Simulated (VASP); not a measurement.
# P (I-42d) in VASP: single point with PBE

Aim: the single point of P with PBE.

Everything below comes from runs of VASP 6.6.1. Logs are shortened: lines on timing, memory, paths and dates and some standing lists are left out, and cuts for length are marked.

### Step 1. The cell of the first run

The structure is tetragonal, space group I-42d (No. 122). The conventional cell has a = 7.878 Å, b = 7.878 Å, c = 6.438 Å, α = 90.00°, β = 90.00°, γ = 90.00°. Within 3.0 Å of P (site symmetry 1) lie 3 P at 2.25 to 2.26 Å.

### Step 2. Single point, PBE

The input, INCAR:

```
PREC = Accurate
ENCUT = 520
EDIFF = 1E-6
ISMEAR = 0
SIGMA = 0.02
LREAL = F
LASPH = T
NELM = 60
ALGO = Normal
ISIF = 2
LWAVE = F
LCHARG = T
GGA = PE
LELF = T
LVHAR = T
NBANDS = 30
```

The input, KPOINTS:

```
regular mesh
0
Gamma
  6 6 6
```

The input, POSCAR:

```
P
1.0
   -3.9390490421      3.9390490421      3.2191619081
    3.9390490421     -3.9390490421      3.2191619081
    3.9390490421      3.9390490421     -3.2191619081
P
8
Direct
    0.2767904387      0.4071737548      0.7505033769
    0.6566703779      0.5262870618      0.2494966231
    0.2762870618      0.9066703779      0.7494966231
    0.1571737548      0.5267904387      0.2505033769
    0.0933296221      0.8428262452      0.3696166839
    0.4732095613      0.7237129382      0.6303833161
    0.5928262452      0.3433296221      0.8696166839
    0.4737129382      0.7232095613      0.1303833161
```

Potentials or basis: VASP PAW PBE potentials, release 64 (P).

Run with:

```console
> cat potpaw_PBE.64/P/POTCAR > POTCAR
> mpirun -np 1 vasp_std > vasp.out
```

OUTCAR:

```text
PREC = Accurate
   ENCUT = 520
   EDIFF = 1E-6
   ISMEAR = 0
   LREAL = F
   LASPH = T
   NELM = 60
   ISIF = 2
   GGA = PE

 ion  position               nearest neighbor table
   1  0.277  0.407  0.751-   6 2.25   7 2.26   8 2.26
   2  0.657  0.526  0.249-   5 2.25   7 2.26   8 2.26
   3  0.276  0.907  0.749-   7 2.25   6 2.26   5 2.26
   4  0.157  0.527  0.251-   8 2.25   6 2.26   5 2.26
   5  0.093  0.843  0.370-   2 2.25   3 2.26   4 2.26
   6  0.473  0.724  0.630-   1 2.25   3 2.26   4 2.26
   7  0.593  0.343  0.870-   3 2.25   2 2.26   1 2.26
   8  0.474  0.723  0.130-   4 2.25   2 2.26   1 2.26

  LATTYP: Found a body centered tetragonal cell.
 ALAT       =     7.8780980842
 C/A-ratio  =     0.8172434193

  Lattice vectors:

 A1 = (  -3.9390490421,   3.9390490421,   3.2191619081)
 A2 = (   3.9390490421,  -3.9390490421,   3.2191619081)
 A3 = (   3.9390490421,   3.9390490421,  -3.2191619081)

Analysis of symmetry for initial positions (statically):
=====================================================================
 Subroutine PRICEL returns:
 Original cell was already a primitive cell.

 Routine SETGRP: Setting up the symmetry group for a
 body centered tetragonal supercell.

 Subroutine GETGRP returns: Found  8 space group operations
 (whereof  4 operations were pure point group operations)
 out of a pool of 16 trial point group operations.

The static configuration has the point symmetry S_4 .
 The point group associated with its full space group is D_2d.

Analysis of symmetry for dynamics (positions and initial velocities):
=====================================================================
 Subroutine PRICEL returns:
 Original cell was already a primitive cell.

 Routine SETGRP: Setting up the symmetry group for a
 body centered tetragonal supercell.

 Subroutine GETGRP returns: Found  8 space group operations
 (whereof  4 operations were pure point group operations)
 out of a pool of 16 trial point group operations.

The dynamic configuration has the point symmetry S_4 .
 The point group associated with its full space group is D_2d.

 Subroutine INISYM returns: Found  8 space group operations
 (whereof  4 operations are pure point group operations),
 and found     1 'primitive' translations

----------------------------------------------------------------------------------------

                                     Primitive cell

[... 101 lines left out ...]
   NELM   =     60;   NELMIN=  2; NELMDL= -5     # of ELM steps
   EDIFF  = 0.1E-05   stopping-criterion for ELM
   LREAL  =      F    real-space projection
[... 7 lines left out ...]
   TEBEG  =    0.0;   TEEND  =   0.0 temperature during run
   PSTRESS=    0.0 pullay stress
   NELECT =      40.0000    total number of electrons
   NUPDOWN=      -1.0000    fix difference up-down
   EMIN   =  10.00;   EMAX   =-10.00  energy-range for DOS
   EFERMI =   0.00;   METHOD = LEGACY
   ISMEAR =     0;   SIGMA  =   0.02  broadening in eV -4-tet -1-fermi 0-gaus
   EFERMI_NEDOS =   21; number of points for ismear=-14 and -15
   IALGO  =     38    algorithm
   IMIX   =      4    mixing-type and parameters
     AMIX     =   0.40;   BMIX     =  1.00
     AMIX_MAG =   1.60;   BMIX_MAG =  1.00
  volume/ion in A,a.u.               =      24.97       168.54
  Fermi-wavevector in a.u.,A,eV,Ry     =   0.957708  1.809805 12.479318  0.917204
  Thomas-Fermi vector in A             =   2.086750
   LORBIT       =      0    0 simple, 1 ext, 2 COOP (PROOUT), +10 PAW based schemes
   GGA     = PE    functional components
   LHFCALC =     F    Hartree Fock is set to
   AEXX    =    0.0000 exact exchange contribution
   IVDW    =     0    specifies the selected vdW correction
   LEPSILON=     F    determine dielectric tensor
   LRPA    =     F    only Hartree local field effects (RPA)
 non-spin polarized calculation
 Gauss-broadening in eV      SIGMA  =   0.02
  energy-cutoff  :      520.00
  volume of cell :      199.80
 maximum number of plane-waves:      5444
   NGX = 23   NGY = 23   NGZ = 23

 number of electron      40.0000000 magnetization

 Free energy of the ion-electron system (eV)
  ---------------------------------------------------
  ext. energy  EPLUGINS =         0.00000000
  ---------------------------------------------------
  free energy    TOTEN  =       -42.75073461 eV

  energy without entropy =      -42.75073461  energy(sigma->0) =      -42.75073461

 E-fermi :   2.9016     XC(G=0):  -8.3026

 val. band max:        2.7842621838   @ k =   0.3333   0.1667   0.1667
 cond. band min:       4.4139861519   @ k =   0.5000   0.0000   0.0000
 fundamental gap:      1.6297239681
 Fermi energy:         2.9016027580

 k-point     1 :       0.0000    0.0000    0.0000
  band No.  band energies     occupation
      1     -11.5215      2.00000
      2      -8.8736      2.00000
      3      -8.5047      2.00000
      4      -8.5047      2.00000
      5      -6.0051      2.00000
      6      -5.7501      2.00000
[... 781 lines left out ...]
     29       7.6222      0.00000
     30       8.0593      0.00000

 [... further k-points ...]

------------------------ aborting loop because EDIFF is reached ----------------------------------------

  FORCE on cell =-STRESS in cart. coord.  units (eV):
  Direction    XX          YY          ZZ          XY          YZ          ZX
  --------------------------------------------------------------------------------------
  -------------------------------------------------------------------------------------
  Total       -0.3053662     -0.3053662     -0.3197352      0.0000000      0.0000000      0.0000000
  in kB       -2.4487589     -2.4487589     -2.5639850      0.0000000      0.0000000      0.0000000
  external PRESSURE =      -2.4871676 kB  Pullay stress =       0.0000000 kB

 VOLUME and BASIS-vectors are now :
 -----------------------------------------------------------------------------
  energy-cutoff  :      520.00
  volume of cell :      199.80
      direct lattice vectors                 reciprocal lattice vectors
    -3.939049042  3.939049042  3.219161908     0.000000000  0.126934190  0.155319929
     3.939049042 -3.939049042  3.219161908     0.126934190  0.000000000  0.155319929
     3.939049042  3.939049042 -3.219161908     0.126934190  0.126934190  0.000000000

 POSITION                                       TOTAL-FORCE (eV/Angst)
 -----------------------------------------------------------------------------------
      3.46986      2.44268     -0.21420         0.020814      0.032142      0.050562
      0.46919      1.49637      3.00496        -0.020814     -0.032142      0.050562
      5.43541      0.46919      1.39538        -0.032142     -0.020814      0.050562
      2.44268     -0.46919      1.39538         0.032142      0.020814      0.050562
      4.40824     -1.49637      1.82378        -0.020814      0.032142     -0.050562
      3.46986      1.49637      1.82378         0.020814     -0.032142     -0.050562
      2.44268      4.40824      0.21420         0.032142     -0.020814     -0.050562
      1.49637     -0.46919      3.43336        -0.032142      0.020814     -0.050562
 -----------------------------------------------------------------------------------
    total drift:                                0.000000      0.000000      0.000000

  FREE ENERGIE OF THE ION-ELECTRON SYSTEM (eV)
  ---------------------------------------------------
  free  energy   TOTEN  =       -42.7507346101 eV

  energy  without entropy=      -42.7507346101  energy(sigma->0) =      -42.75073461
```

Wall time 3.8 min (1 thread of Intel Xeon (Emerald Rapids), shared host); peak memory 0.36 GiB.

Results:

```
Free energy            : -42.7507 eV
Pressure               : -0.2 GPa
Largest force          : 0.063 eV/Å
Band gap on the k mesh : 1.63 eV (least direct gap 1.71 eV)
```

Forces in eV/Å, atoms in the order of the input:
```
P    0.021  0.032  0.051
P   -0.021 -0.032  0.051
P   -0.032 -0.021  0.051
P    0.032  0.021  0.051
P   -0.021  0.032 -0.051
P    0.021 -0.032 -0.051
P    0.032 -0.021 -0.051
P   -0.032  0.021 -0.051
```

Levels at points of the mesh, in eV from the valence-band top:
| k point | band 18 | band 19 | band 20 | band 21 | band 22 | band 23 |
| --- | --- | --- | --- | --- | --- | --- |
| (0.00, 0.00, 0.00) | -0.80 | -0.65 | -0.65 | 2.43 | 2.61 | 2.61 |
| (0.50, 0.00, 0.00) | -0.91 | -0.17 | -0.08 | 1.63 | 2.77 | 2.79 |
| (0.50, 0.50, 0.00) | -0.77 | -0.68 | -0.68 | 2.20 | 2.20 | 2.72 |
| (0.50, 0.50, 0.50) | -0.74 | -0.58 | -0.58 | 2.31 | 2.31 | 2.48 |

A k mesh can miss the band edges.
